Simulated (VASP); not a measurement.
# SiO2 (P4_2/mnm) in VASP: further runs

The runs below take SiO2 through single point, relaxation of cell and atoms, with r2SCAN.

Program: VASP 6.6.1. These are calculated values, not measurements. Logs are shortened: lines on timing, memory, paths and dates and some standing lists are left out, and cuts for length are marked.

## 1. The cell of the first run

It takes space group P4_2/mnm (No. 136, tetragonal). Conventional cell: a = 4.184 Å, b = 4.184 Å, c = 2.668 Å, α = 90.00°, β = 90.00°, γ = 90.00°. Si (site symmetry mmm) has 6 O at 1.76 to 1.81 Å within 2.3 Å. O (site symmetry m2m) has 3 Si at 1.76 to 1.81 Å and 1 O at 2.29 Å within 2.3 Å.

## 2. Single point, r2SCAN

Contents of POSCAR:

```
SiO2
1.0
    4.1843701731      0.0000000000      0.0000000000
    0.0000000000      4.1843701731      0.0000000000
    0.0000000000      0.0000000000      2.6684093862
Si O
2 4
Direct
    0.5000000000      0.5000000000      0.5000000000
    0.0000000000      0.0000000000      0.0000000000
    0.1937252771      0.8062747229      0.5000000000
    0.8062747229      0.1937252771      0.5000000000
    0.3062747229      0.3062747229      0.0000000000
    0.6937252771      0.6937252771      0.0000000000
```

Contents of INCAR.step1:

```
SYSTEM = SiO2
  ALGO = Normal
  EDIFF = 1E-4
  ENCUT = 520
  GGA = PE
  ISMEAR = 0
  LASPH = .TRUE.
  LCHARG = .FALSE.
  LREAL = .FALSE.
  LWAVE = .TRUE.
  NBANDS = 25
  NELM = 60
  PREC = Accurate
  SIGMA = 0.1
```

Contents of INCAR.step2:

```
SYSTEM = SiO2
  ALGO = Normal
  EDIFF = 1E-7
  ENCUT = 520
  ISIF = 2
  ISMEAR = 0
  ISTART = 1
  LASPH = .TRUE.
  LCHARG = .TRUE.
  LELF = .TRUE.
  LMIXTAU = .TRUE.
  LREAL = .FALSE.
  LVHAR = .TRUE.
  LWAVE = .FALSE.
  METAGGA = R2SCAN
  NBANDS = 25
  NELM = 60
  PREC = Accurate
  SIGMA = 0.1
```

Contents of KPOINTS:

```
k-points
0
G
  4 4 6
  0 0 0
```

Potentials or basis: VASP PAW PBE potentials, release 64 (Si, O).

Started as:

```
> cat potpaw_PBE.64/Si/POTCAR potpaw_PBE.64/O/POTCAR > POTCAR
> cp INCAR.step1 INCAR
> mpirun -np 1 vasp_std > vasp.out
> cp INCAR.step2 INCAR
> mpirun -np 1 vasp_std > vasp.out
```

OUTCAR:

```text
SYSTEM = SiO2
   EDIFF = 1E-7
   ENCUT = 520
   ISIF = 2
   ISMEAR = 0
   ISTART = 1
   LASPH = .TRUE.
   LREAL = .FALSE.
   METAGGA = R2SCAN
   NELM = 60
   PREC = Accurate

 ion  position               nearest neighbor table
   1  0.500  0.500  0.500-   5 1.76   6 1.76   5 1.76   6 1.76   3 1.81   4 1.81
   2  0.000  0.000  0.000-   3 1.76   4 1.76   3 1.76   4 1.76   5 1.81   6 1.81
   3  0.194  0.806  0.500-   2 1.76   2 1.76   1 1.81
   4  0.806  0.194  0.500-   2 1.76   2 1.76   1 1.81
   5  0.306  0.306  0.000-   1 1.76   1 1.76   2 1.81
   6  0.694  0.694  0.000-   1 1.76   1 1.76   2 1.81

  LATTYP: Found a simple tetragonal cell.
 ALAT       =     4.1843701731
 C/A-ratio  =     0.6377087293

  Lattice vectors:

 A1 = (   4.1843701731,   0.0000000000,   0.0000000000)
 A2 = (   0.0000000000,   4.1843701731,   0.0000000000)
 A3 = (   0.0000000000,   0.0000000000,   2.6684093862)

Analysis of symmetry for initial positions (statically):
=====================================================================
 Subroutine PRICEL returns:
 Original cell was already a primitive cell.

 Routine SETGRP: Setting up the symmetry group for a
 simple tetragonal supercell.

 Subroutine GETGRP returns: Found 16 space group operations
 (whereof  8 operations were pure point group operations)
 out of a pool of 16 trial point group operations.

The static configuration has the point symmetry D_2h.
 The point group associated with its full space group is D_4h.

Analysis of symmetry for dynamics (positions and initial velocities):
=====================================================================
 Subroutine PRICEL returns:
 Original cell was already a primitive cell.

 Routine SETGRP: Setting up the symmetry group for a
 simple tetragonal supercell.

 Subroutine GETGRP returns: Found 16 space group operations
 (whereof  8 operations were pure point group operations)
 out of a pool of 16 trial point group operations.

The dynamic configuration has the point symmetry D_2h.
 The point group associated with its full space group is D_4h.

 Subroutine INISYM returns: Found 16 space group operations
 (whereof  8 operations are pure point group operations),
 and found     1 'primitive' translations

----------------------------------------------------------------------------------------

                                     Primitive cell

  volume of cell :      46.7211

  direct lattice vectors                    reciprocal lattice vectors
     4.184370173  0.000000000  0.000000000     0.238984592  0.000000000  0.000000000
     0.000000000  4.184370173  0.000000000     0.000000000  0.238984592  0.000000000
     0.000000000  0.000000000  2.668409386     0.000000000  0.000000000  0.374755090

  length of vectors
     4.184370173  4.184370173  2.668409386     0.238984592  0.238984592  0.374755090

  position of ions in fractional coordinates (direct lattice)
     0.500000000  0.500000000  0.500000000
     0.000000000  0.000000000  0.000000000
     0.193725277  0.806274723  0.500000000
     0.806274723  0.193725277  0.500000000
     0.306274723  0.306274723  0.000000000
     0.693725277  0.693725277  0.000000000

  ion indices of the primitive-cell ions
   primitive index   ion index
                 1           1
                 2           2
                 3           3
                 4           4
                 5           5
                 6           6

----------------------------------------------------------------------------------------

 KPOINTS: k-points

Automatic generation of k-mesh.
 Grid dimensions read from file:
 generate k-points for:    4    4    6

 Generating k-lattice:

  Cartesian coordinates                     Fractional coordinates (reciprocal lattice)
     0.059746148  0.000000000  0.000000000     0.250000000  0.000000000  0.000000000
     0.000000000  0.059746148  0.000000000     0.000000000  0.250000000  0.000000000
     0.000000000  0.000000000  0.062459182     0.000000000  0.000000000  0.166666667

  Length of vectors
     0.059746148  0.059746148  0.062459182

  Shift w.r.t. Gamma in fractional coordinates (k-lattice)
     0.000000000  0.000000000  0.000000000

 Subroutine IBZKPT returns following result:
 ===========================================

 Found     24 irreducible k-points:

 Following reciprocal coordinates:
            Coordinates               Weight
  0.000000  0.000000  0.000000      1.000000
  0.250000  0.000000  0.000000      4.000000
  0.500000  0.000000  0.000000      2.000000
  0.250000  0.250000  0.000000      4.000000
  0.500000  0.250000  0.000000      4.000000
  0.500000  0.500000  0.000000      1.000000
[... 16 lines left out ...]
  0.500000  0.250000  0.500000      4.000000
  0.500000  0.500000  0.500000      1.000000
   k-points           NKPTS =     24   k-points in BZ     NKDIM =     24   number of bands    NBANDS=     25
   number of dos      NEDOS =    301   number of ions     NIONS =      6
   total plane-waves  NPLWV =  20480
   dimension x,y,z NGX =    32 NGY =   32 NGZ =   20
   dimension x,y,z NGXF=    64 NGYF=   64 NGZF=   40
   ions per type =               2   4
   NGX,Y,Z   is equivalent  to a cutoff of  12.71, 12.71, 12.46 a.u.
   NGXF,Y,Z  is equivalent  to a cutoff of  25.43, 25.43, 24.92 a.u.
 SYSTEM =  SiO2
   PREC   = accura    normal or accurate (medium, high low for compatibility)
   ISTART =      1    job   : 0-new  1-cont  2-samecut
   ICHARG =      0    charge: 1-file 2-atom 10-const
   ISPIN  =      1    spin polarized calculation?
   LNONCOLLINEAR =      F non collinear calculations
   LSORBIT =      F    spin-orbit coupling
   LASPH  =      T    aspherical Exc in radial PAW
   ENCUT  =  520.0 eV  38.22 Ry    6.18 a.u.   7.78  7.78  4.96*2*pi/ulx,y,z
   NELM   =     60;   NELMIN=  2; NELMDL=  0     # of ELM steps
   EDIFF  = 0.1E-06   stopping-criterion for ELM
   LREAL  =      F    real-space projection
   EDIFFG = 0.1E-05   stopping-criterion for IOM
   NSW    =      0    number of steps for IOM
   IBRION =     -1    ionic relax: 0-MD 1-quasi-New 2-CG
   NFREE  =      0    steps in history (QN), initial steepest desc. (CG)
   ISIF   =      2    stress and relaxation
   ISYM   =      2    0-nonsym 1-usesym 2-fastsym
   POTIM  = 0.5000    time-step for ionic-motion
   TEBEG  =    0.0;   TEEND  =   0.0 temperature during run
   PSTRESS=    0.0 pullay stress
   NELECT =      32.0000    total number of electrons
   NUPDOWN=      -1.0000    fix difference up-down
   EMIN   =  10.00;   EMAX   =-10.00  energy-range for DOS
   EFERMI =   0.00;   METHOD = LEGACY
   ISMEAR =     0;   SIGMA  =   0.10  broadening in eV -4-tet -1-fermi 0-gaus
   EFERMI_NEDOS =   21; number of points for ismear=-14 and -15
   IALGO  =     38    algorithm
   IMIX   =      4    mixing-type and parameters
     AMIX     =   0.40;   BMIX     =  1.00
     AMIX_MAG =   1.60;   BMIX_MAG =  1.00
  volume/ion in A,a.u.               =       7.79        52.55
  Fermi-wavevector in a.u.,A,eV,Ry     =   1.443070  2.727006 28.333450  2.082450
  Thomas-Fermi vector in A             =   2.561519
   LORBIT       =      0    0 simple, 1 ext, 2 COOP (PROOUT), +10 PAW based schemes
   METAGGA = R2SCAN    functional components
   LHFCALC =     F    Hartree Fock is set to
   AEXX    =    0.0000 exact exchange contribution
   IVDW    =     0    specifies the selected vdW correction
   LEPSILON=     F    determine dielectric tensor
   LRPA    =     F    only Hartree local field effects (RPA)
 non-spin polarized calculation
 Gauss-broadening in eV      SIGMA  =   0.10
  energy-cutoff  :      520.00
  volume of cell :       46.72
 maximum number of plane-waves:      1282
 NGX is ok and might be reduce to    32
   NGX = 15   NGY = 15   NGZ =  9

 number of electron      31.9999977 magnetization

 Free energy of the ion-electron system (eV)
  ---------------------------------------------------
  ext. energy  EPLUGINS =         0.00000000
  ---------------------------------------------------
  free energy    TOTEN  =       -58.78482411 eV

  energy without entropy =      -58.78482411  energy(sigma->0) =      -58.78482411

 E-fermi :   8.3081     XC(G=0): -12.8691

 val. band max:        7.7934108813   @ k =   0.0000   0.0000   0.0000
 cond. band min:      14.3195725117   @ k =   0.0000   0.0000   0.0000
 fundamental gap:      6.5261616304
 Fermi energy:         8.3081357485

 k-point     1 :       0.0000    0.0000    0.0000
  band No.  band energies     occupation
      1     -15.7441      2.00000
      2     -12.1540      2.00000
      3     -12.1540      2.00000
      4     -11.9052      2.00000
      5      -3.2287      2.00000
      6       1.2906      2.00000
[... 17 lines left out ...]
     24      23.3042      0.00000
     25      24.7727      0.00000

 k-point     2 :       0.2500    0.0000    0.0000
  band No.  band energies     occupation
      1     -15.4176      2.00000
      2     -13.2211      2.00000
      3     -11.9974      2.00000
      4     -11.4945      2.00000
      5      -2.7824      2.00000
      6      -0.0368      2.00000
[... 17 lines left out ...]
     24      22.5030      0.00000
     25      24.3634      0.00000

 k-point     3 :       0.5000    0.0000    0.0000
  band No.  band energies     occupation
      1     -14.5010      2.00000
      2     -14.5010      2.00000
      3     -11.6498      2.00000
      4     -11.6498      2.00000
      5      -1.6400      2.00000
      6      -1.6400      2.00000
[... 552 lines left out ...]
 k-point    23 :       0.5000    0.2500    0.5000
  band No.  band energies     occupation
      1     -12.7954      2.00000
      2     -12.7954      2.00000
      3     -11.6053      2.00000
      4     -11.6053      2.00000
      5      -2.5726      2.00000
      6      -2.5726      2.00000
[... 17 lines left out ...]
     24      22.5403      0.00000
     25      24.5543      0.00000

 k-point    24 :       0.5000    0.5000    0.5000
  band No.  band energies     occupation
      1     -12.7593      2.00000
      2     -12.7593      2.00000
      3     -11.5827      2.00000
      4     -11.5827      2.00000
      5      -3.0759      2.00000
      6      -3.0759      2.00000
[... 17 lines left out ...]
     24      22.9007      0.00000
     25      24.8997      0.00000

------------------------ aborting loop because EDIFF is reached ----------------------------------------

  FORCE on cell =-STRESS in cart. coord.  units (eV):
  Direction    XX          YY          ZZ          XY          YZ          ZX
  --------------------------------------------------------------------------------------
  -------------------------------------------------------------------------------------
  Total        0.1245628      0.1245628      0.3577831      0.0000000      0.0000000      0.0000000
  in kB        4.2715590      4.2715590     12.2692428      0.0000000      0.0000000      0.0000000
  external PRESSURE =       6.9374536 kB  Pullay stress =       0.0000000 kB

 VOLUME and BASIS-vectors are now :
 -----------------------------------------------------------------------------
  energy-cutoff  :      520.00
  volume of cell :       46.72
      direct lattice vectors                 reciprocal lattice vectors
     4.184370173  0.000000000  0.000000000     0.238984592  0.000000000  0.000000000
     0.000000000  4.184370173  0.000000000     0.000000000  0.238984592  0.000000000
     0.000000000  0.000000000  2.668409386     0.000000000  0.000000000  0.374755090

 POSITION                                       TOTAL-FORCE (eV/Angst)
 -----------------------------------------------------------------------------------
      2.09219      2.09219      1.33420        -0.000000      0.000000      0.000000
      0.00000      0.00000      0.00000        -0.000000      0.000000      0.000000
      0.81062      3.37375      1.33420         0.042643     -0.042643      0.000000
      3.37375      0.81062      1.33420        -0.042643      0.042643     -0.000000
      1.28157      1.28157      0.00000        -0.042643     -0.042643      0.000000
      2.90280      2.90280      0.00000         0.042643      0.042643     -0.000000
 -----------------------------------------------------------------------------------
    total drift:                                0.000000      0.000000      0.000000

  FREE ENERGIE OF THE ION-ELECTRON SYSTEM (eV)
  ---------------------------------------------------
  free  energy   TOTEN  =       -58.7848241122 eV

  energy  without entropy=      -58.7848241122  energy(sigma->0) =      -58.78482411
```

Run time: 59 s. Hardware: 1 thread of Intel Xeon Platinum 8259CL at 2.50GHz (Skylake/Cascade Lake), shared host; peak memory 0.16 GiB.

What came out:

- Free energy: -58.7848 eV
- Pressure: 0.7 GPa
- Largest force: 0.060 eV/Å
- Band gap on the k mesh: 6.53 eV, direct

Forces in eV/Å, atoms in the order of the input:
```
Si   0.000  0.000  0.000
Si   0.000  0.000  0.000
O    0.043 -0.043  0.000
O   -0.043  0.043  0.000
O   -0.043 -0.043  0.000
O    0.043  0.043  0.000
```

Stress tensor (GPa, compression positive):
```
0.43 0.00 0.00
0.00 0.43 0.00
0.00 0.00 1.23
```

Levels at points of the mesh, in eV from the valence-band top:
```csv
k point,band 12,band 13,band 14,band 15,band 16,band 17,band 18,band 19,band 20,band 21
"(0.00, 0.00, 0.00)",-3.18,-2.53,-0.88,-0.88,0.00,6.53,7.63,9.48,9.48,12.06
"(0.50, 0.00, 0.00)",-3.93,-2.72,-2.72,-1.08,-1.08,8.71,8.71,10.06,10.06,12.09
"(0.50, 0.50, 0.00)",-3.31,-2.67,-2.67,-2.32,-2.32,8.40,8.40,11.05,11.05,14.33
"(0.00, 0.00, 0.50)",-4.66,-3.10,-3.10,-2.72,-2.72,10.15,10.15,13.75,13.75,13.89
"(0.50, 0.00, 0.50)",-4.00,-2.31,-2.31,-1.80,-1.80,9.83,9.83,10.89,10.89,13.30
"(0.50, 0.50, 0.50)",-4.52,-1.79,-1.79,-1.60,-1.60,8.18,8.18,11.99,11.99,12.80
```

Caveat: the PAW data sets were made with another functional, which shifts forces and pressure a little. r2SCAN opens gaps a little over a GGA but as a rule still falls short of measured ones.

[end of part 1 of 2]
